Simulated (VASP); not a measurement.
# Cl2O3 (Pn-3m) in VASP: further runs

The runs below take Cl2O3 through single point, with PBE.

All numbers are computed with VASP 6.6.1; they aren't measurements. Logs are shortened: lines on timing, memory, paths and dates and some standing lists are left out, and cuts for length are marked.

## (1) The cell of the first run

The structure is cubic, space group Pn-3m (No. 224). The conventional cell has a = 5.201 Å, b = 5.201 Å, c = 5.201 Å, α = 90.00°, β = 90.00°, γ = 90.00°. Within 3.0 Å of Cl (site symmetry -3m) lie 6 O at 2.25 Å. Within 3.0 Å of O (site symmetry -42m) lie 4 Cl at 2.25 Å and 4 O at 2.60 Å.

## (2) Single point, PBE

Contents of INCAR:

```
SYSTEM = Cl2O3
PREC = Accurate
ENCUT = 520
EDIFF = 1E-7
ISMEAR = -1
SIGMA = 0.06122561905347299
LREAL = .FALSE.
LASPH = .TRUE.
NELM = 80
ALGO = Normal
ISIF = 2
LWAVE = .FALSE.
LCHARG = .FALSE.
GGA = PE
NBANDS = 43
```

Contents of KPOINTS:

```
Automatic mesh
0
G
  11 11 11
  0 0 0
```

Contents of POSCAR:

```
Cl2O3
1.0
    5.2006770922      0.0000000000      0.0000000000
    0.0000000000      5.2006770922      0.0000000000
    0.0000000000      0.0000000000      5.2006770922
Cl O
4 6
Direct
    0.2500000000      0.2500000000      0.2500000000
    0.7500000000      0.7500000000      0.2500000000
    0.7500000000      0.2500000000      0.7500000000
    0.2500000000      0.7500000000      0.7500000000
    0.5000000000      0.0000000000      0.0000000000
    0.0000000000      0.5000000000      0.0000000000
    0.0000000000      0.0000000000      0.5000000000
    0.5000000000      0.5000000000      0.0000000000
    0.5000000000      0.0000000000      0.5000000000
    0.0000000000      0.5000000000      0.5000000000
```

Potentials or basis: VASP PAW PBE potentials, release 64 (Cl, O).

Started as:

```sh
$ cat potpaw_PBE.64/Cl/POTCAR potpaw_PBE.64/O/POTCAR > POTCAR
$ mpirun -np 1 vasp_std > vasp.out
```

OUTCAR:

```text
SYSTEM = Cl2O3
   PREC = Accurate
   ENCUT = 520
   EDIFF = 1E-7
   ISMEAR = -1
   LREAL = .FALSE.
   LASPH = .TRUE.
   NELM = 80
   ISIF = 2
   GGA = PE

 ion  position               nearest neighbor table
   1  0.250  0.250  0.250-   5 2.25   6 2.25   7 2.25   8 2.25   9 2.25  10 2.25
   2  0.750  0.750  0.250-   5 2.25   6 2.25   7 2.25   8 2.25   9 2.25  10 2.25
   3  0.750  0.250  0.750-   5 2.25   6 2.25   7 2.25   8 2.25   9 2.25  10 2.25
   4  0.250  0.750  0.750-   5 2.25   6 2.25   7 2.25   8 2.25   9 2.25  10 2.25
   5  0.500  0.000  0.000-   1 2.25   2 2.25   3 2.25   4 2.25
   6  0.000  0.500  0.000-   1 2.25   2 2.25   3 2.25   4 2.25
   7  0.000  0.000  0.500-   1 2.25   2 2.25   3 2.25   4 2.25
   8  0.500  0.500  0.000-   1 2.25   2 2.25   3 2.25   4 2.25
   9  0.500  0.000  0.500-   1 2.25   2 2.25   3 2.25   4 2.25
  10  0.000  0.500  0.500-   1 2.25   2 2.25   3 2.25   4 2.25

  LATTYP: Found a simple cubic cell.
 ALAT       =     5.2006770922

  Lattice vectors:

 A1 = (   5.2006770922,   0.0000000000,   0.0000000000)
 A2 = (   0.0000000000,   5.2006770922,   0.0000000000)
 A3 = (   0.0000000000,   0.0000000000,   5.2006770922)

Analysis of symmetry for initial positions (statically):
=====================================================================
 Subroutine PRICEL returns:
 Original cell was already a primitive cell.

 Routine SETGRP: Setting up the symmetry group for a
 simple cubic supercell.

 Subroutine GETGRP returns: Found 48 space group operations
 (whereof 24 operations were pure point group operations)
 out of a pool of 48 trial point group operations.

The static configuration has the point symmetry T_d .
 The point group associated with its full space group is O_h .

Analysis of symmetry for dynamics (positions and initial velocities):
=====================================================================
 Subroutine PRICEL returns:
 Original cell was already a primitive cell.

 Routine SETGRP: Setting up the symmetry group for a
 simple cubic supercell.

 Subroutine GETGRP returns: Found 48 space group operations
 (whereof 24 operations were pure point group operations)
 out of a pool of 48 trial point group operations.

The dynamic configuration has the point symmetry T_d .
 The point group associated with its full space group is O_h .

 Subroutine INISYM returns: Found 48 space group operations
 (whereof 24 operations are pure point group operations),
 and found     1 'primitive' translations

----------------------------------------------------------------------------------------

                                     Primitive cell

  volume of cell :     140.6629

  direct lattice vectors                    reciprocal lattice vectors
     5.200677092  0.000000000  0.000000000     0.192282655  0.000000000  0.000000000
     0.000000000  5.200677092  0.000000000     0.000000000  0.192282655  0.000000000
     0.000000000  0.000000000  5.200677092     0.000000000  0.000000000  0.192282655

  length of vectors
     5.200677092  5.200677092  5.200677092     0.192282655  0.192282655  0.192282655

  position of ions in fractional coordinates (direct lattice)
     0.250000000  0.250000000  0.250000000
     0.750000000  0.750000000  0.250000000
     0.750000000  0.250000000  0.750000000
     0.250000000  0.750000000  0.750000000
     0.500000000  0.000000000  0.000000000
     0.000000000  0.500000000  0.000000000
     0.000000000  0.000000000  0.500000000
     0.500000000  0.500000000  0.000000000
     0.500000000  0.000000000  0.500000000
     0.000000000  0.500000000  0.500000000

  ion indices of the primitive-cell ions
   primitive index   ion index
                 1           1
                 2           2
                 3           3
                 4           4
                 5           5
                 6           6
                 7           7
                 8           8
                 9           9
                10          10

----------------------------------------------------------------------------------------

 KPOINTS: Automatic mesh

Automatic generation of k-mesh.
 Grid dimensions read from file:
 generate k-points for:   11   11   11

 Generating k-lattice:

  Cartesian coordinates                     Fractional coordinates (reciprocal lattice)
     0.017480241  0.000000000  0.000000000     0.090909091  0.000000000  0.000000000
     0.000000000  0.017480241  0.000000000     0.000000000  0.090909091  0.000000000
     0.000000000  0.000000000  0.017480241     0.000000000  0.000000000  0.090909091

  Length of vectors
     0.017480241  0.017480241  0.017480241

  Shift w.r.t. Gamma in fractional coordinates (k-lattice)
     0.000000000  0.000000000  0.000000000

 Subroutine IBZKPT returns following result:
 ===========================================

 Found     56 irreducible k-points:

 Following reciprocal coordinates:
            Coordinates               Weight
  0.000000  0.000000  0.000000      1.000000
  0.090909  0.000000  0.000000      6.000000
  0.181818  0.000000  0.000000      6.000000
  0.272727  0.000000  0.000000      6.000000
  0.363636  0.000000  0.000000      6.000000
  0.454545  0.000000  0.000000      6.000000
[... 16 lines left out ...]
  0.181818  0.090909  0.090909     24.000000
  0.272727  0.090909  0.090909     24.000000
 [... further k-points ...]
   k-points           NKPTS =     56   k-points in BZ     NKDIM =     56   number of bands    NBANDS=     43
   number of dos      NEDOS =    301   number of ions     NIONS =     10
   total plane-waves  NPLWV =  64000
   dimension x,y,z NGX =    40 NGY =   40 NGZ =   40
   dimension x,y,z NGXF=    80 NGYF=   80 NGZF=   80
   ions per type =               4   6
   NGX,Y,Z   is equivalent  to a cutoff of  12.79, 12.79, 12.79 a.u.
   NGXF,Y,Z  is equivalent  to a cutoff of  25.57, 25.57, 25.57 a.u.
 SYSTEM =  Cl2O3
   PREC   = accura    normal or accurate (medium, high low for compatibility)
   ISTART =      0    job   : 0-new  1-cont  2-samecut
   ICHARG =      2    charge: 1-file 2-atom 10-const
   ISPIN  =      1    spin polarized calculation?
   LNONCOLLINEAR =      F non collinear calculations
   LSORBIT =      F    spin-orbit coupling
   LASPH  =      T    aspherical Exc in radial PAW
   ENCUT  =  520.0 eV  38.22 Ry    6.18 a.u.   9.67  9.67  9.67*2*pi/ulx,y,z
   NELM   =     80;   NELMIN=  2; NELMDL= -5     # of ELM steps
   EDIFF  = 0.1E-06   stopping-criterion for ELM
   LREAL  =      F    real-space projection
   EDIFFG = 0.1E-05   stopping-criterion for IOM
   NSW    =      0    number of steps for IOM
   IBRION =     -1    ionic relax: 0-MD 1-quasi-New 2-CG
   NFREE  =      0    steps in history (QN), initial steepest desc. (CG)
   ISIF   =      2    stress and relaxation
   ISYM   =      2    0-nonsym 1-usesym 2-fastsym
   POTIM  = 0.5000    time-step for ionic-motion
   TEBEG  =    0.0;   TEEND  =   0.0 temperature during run
   PSTRESS=    0.0 pullay stress
   NELECT =      64.0000    total number of electrons
   NUPDOWN=      -1.0000    fix difference up-down
   EMIN   =  10.00;   EMAX   =-10.00  energy-range for DOS
   EFERMI =   0.00;   METHOD = LEGACY
   ISMEAR =    -1;   SIGMA  =   0.06  broadening in eV -4-tet -1-fermi 0-gaus
   EFERMI_NEDOS =   21; number of points for ismear=-14 and -15
   IALGO  =     38    algorithm
   IMIX   =      4    mixing-type and parameters
     AMIX     =   0.40;   BMIX     =  1.00
     AMIX_MAG =   1.60;   BMIX_MAG =  1.00
  volume/ion in A,a.u.               =      14.07        94.92
  Fermi-wavevector in a.u.,A,eV,Ry     =   1.259143  2.379435 21.571223  1.585440
  Thomas-Fermi vector in A             =   2.392717
   LORBIT       =      0    0 simple, 1 ext, 2 COOP (PROOUT), +10 PAW based schemes
   GGA     = PE    functional components
   LHFCALC =     F    Hartree Fock is set to
   AEXX    =    0.0000 exact exchange contribution
   IVDW    =     0    specifies the selected vdW correction
   LEPSILON=     F    determine dielectric tensor
   LRPA    =     F    only Hartree local field effects (RPA)
 non-spin polarized calculation
  energy-cutoff  :      520.00
  volume of cell :      140.66
 maximum number of plane-waves:      3818
 NGX is ok and might be reduce to    40

 number of electron      64.0000010 magnetization

 Free energy of the ion-electron system (eV)
  ---------------------------------------------------
  ext. energy  EPLUGINS =         0.00000000
  ---------------------------------------------------
  free energy    TOTEN  =       -23.51042031 eV

  energy without entropy =      -23.42584480  energy(sigma->0) =      -23.46813256

 E-fermi :   2.5015     XC(G=0):  -9.7806

 val. band max:        2.4962148176   @ k =   0.0909   0.0909   0.0000
 cond. band min:       2.5124936699   @ k =   0.4545   0.0000   0.0000
 fundamental gap:      0.0162788523
 Fermi energy:         2.5014724163

 k-point     1 :       0.0000    0.0000    0.0000
  band No.  band energies     occupation
      1     -17.3764      2.00000
      2     -15.4178      2.00000
      3     -15.4178      2.00000
      4     -14.3823      2.00000
      5     -14.3823      2.00000
      6     -14.1633      2.00000
[... 35 lines left out ...]
     42      11.0824      0.00000
     43      11.0824      0.00000

 k-point     2 :       0.0909    0.0000    0.0000
  band No.  band energies     occupation
      1     -17.3517      2.00000
      2     -15.5006      2.00000
      3     -15.3999      2.00000
      4     -14.4079      2.00000
      5     -14.3814      2.00000
      6     -14.2139      2.00000
[... 1004 lines left out ...]
 k-point    24 :       0.2727    0.0909    0.0909
  band No.  band energies     occupation
      1     -17.1099      2.00000
      2     -15.9610      2.00000
      3     -15.3699      2.00000
      4     -14.6351      2.00000
      5     -14.4544      2.00000
      6     -14.3977      2.00000
[... 35 lines left out ...]
     42      11.4476      0.00000
     43      11.4911      0.00000

 [... further k-points ...]

------------------------ aborting loop because EDIFF is reached ----------------------------------------

  FORCE on cell =-STRESS in cart. coord.  units (eV):
  Direction    XX          YY          ZZ          XY          YZ          ZX
  --------------------------------------------------------------------------------------
  -------------------------------------------------------------------------------------
  Total       -2.7376210     -2.7376210     -2.7376210      0.0000000      0.0000000      0.0000000
  in kB      -31.1820197    -31.1820197    -31.1820197      0.0000000      0.0000000      0.0000000
  external PRESSURE =     -31.1820197 kB  Pullay stress =       0.0000000 kB

 VOLUME and BASIS-vectors are now :
 -----------------------------------------------------------------------------
  energy-cutoff  :      520.00
  volume of cell :      140.66
      direct lattice vectors                 reciprocal lattice vectors
     5.200677092  0.000000000  0.000000000     0.192282655  0.000000000  0.000000000
     0.000000000  5.200677092  0.000000000     0.000000000  0.192282655  0.000000000
     0.000000000  0.000000000  5.200677092     0.000000000  0.000000000  0.192282655

 POSITION                                       TOTAL-FORCE (eV/Angst)
 -----------------------------------------------------------------------------------
      1.30017      1.30017      1.30017        -0.000000      0.000000     -0.000000
      3.90051      3.90051      1.30017        -0.000000      0.000000     -0.000000
      3.90051      1.30017      3.90051        -0.000000      0.000000     -0.000000
      1.30017      3.90051      3.90051        -0.000000      0.000000     -0.000000
      2.60034      0.00000      0.00000         0.000000      0.000000      0.000000
      0.00000      2.60034      0.00000         0.000000      0.000000     -0.000000
      0.00000      0.00000      2.60034         0.000000     -0.000000      0.000000
      2.60034      2.60034      0.00000         0.000000     -0.000000      0.000000
      2.60034      0.00000      2.60034         0.000000     -0.000000      0.000000
      0.00000      2.60034      2.60034        -0.000000     -0.000000      0.000000
 -----------------------------------------------------------------------------------
    total drift:                               -0.000000      0.000000     -0.000000

  FREE ENERGIE OF THE ION-ELECTRON SYSTEM (eV)
  ---------------------------------------------------
  free  energy   TOTEN  =       -23.5104203136 eV

  energy  without entropy=      -23.4258448037  energy(sigma->0) =      -23.46813256
```

Wall time 5.9 min (1 thread of Intel Xeon 8481C, shared host); peak memory 0.38 GiB.

Results:

```yaml
Free_energy: -23.5104 eV
Pressure: -3.1 GPa
Band_gap_on_the_k_mesh: zero (bands 32 and 33 overlap by 0.93 eV)
```

Levels at points of the mesh, in eV from the Fermi level:
| k point | band 29 | band 30 | band 31 | band 32 | band 33 | band 34 | band 35 | band 36 |
| --- | --- | --- | --- | --- | --- | --- | --- | --- |
| (0.00, 0.00, 0.00) | -0.99 | -0.99 | -0.99 | -0.03 | -0.03 | -0.03 | 1.01 | 1.01 |

Caveat: the cell stands under tension.

## (3) Single point, PBE

This run uses another cell than the first one, of 14.34 Å³/atom.

Contents of INCAR:

```
ALGO = Normal
EDIFF = 1E-6
ENCUT = 520
GGA = PE
ISIF = 2
ISMEAR = -1
LASPH = T
LCHARG = T
LELF = T
LREAL = F
LVHAR = T
LWAVE = F
NBANDS = 43
NELM = 80
PREC = Accurate
SIGMA = 0.06122561905347299
```

Contents of KPOINTS:

```
k-points
0
Gamma
  11 11 11
```

Changes to POSCAR since step 2:

```diff
@@ -2,5 +2,5 @@
 1.0
-    5.2006770922      0.0000000000      0.0000000000
-    0.0000000000      5.2006770922      0.0000000000
-    0.0000000000      0.0000000000      5.2006770922
+    5.2338033171      0.0000000000      0.0000000000
+    0.0000000000      5.2338033171      0.0000000000
+    0.0000000000      0.0000000000      5.2338033171
 Cl O
```

Potentials or basis: VASP PAW PBE potentials, release 64 (Cl, O).

Started as:

```sh
$ cat potpaw_PBE.64/Cl/POTCAR potpaw_PBE.64/O/POTCAR > POTCAR
$ mpirun -np 1 vasp_std > vasp.out
```

It took 6.3 min on 1 thread of Intel Xeon 8481C, shared host; peak memory 0.38 GiB.

The run converged. Its results:

| Item | Value |
| --- | --- |
| Free energy | -23.4504 eV |
| Pressure | -4.4 GPa |
| Band gap on the k mesh | zero (bands 32 and 33 overlap by 0.91 eV) |

Levels at points of the mesh, in eV from the Fermi level:
```tsv
k point	band 30	band 31	band 32	band 33	band 34	band 35
(0.00, 0.00, 0.00)	-0.95	-0.95	-0.02	-0.02	-0.02	0.98
```

Caveat: the cell stands under tension.
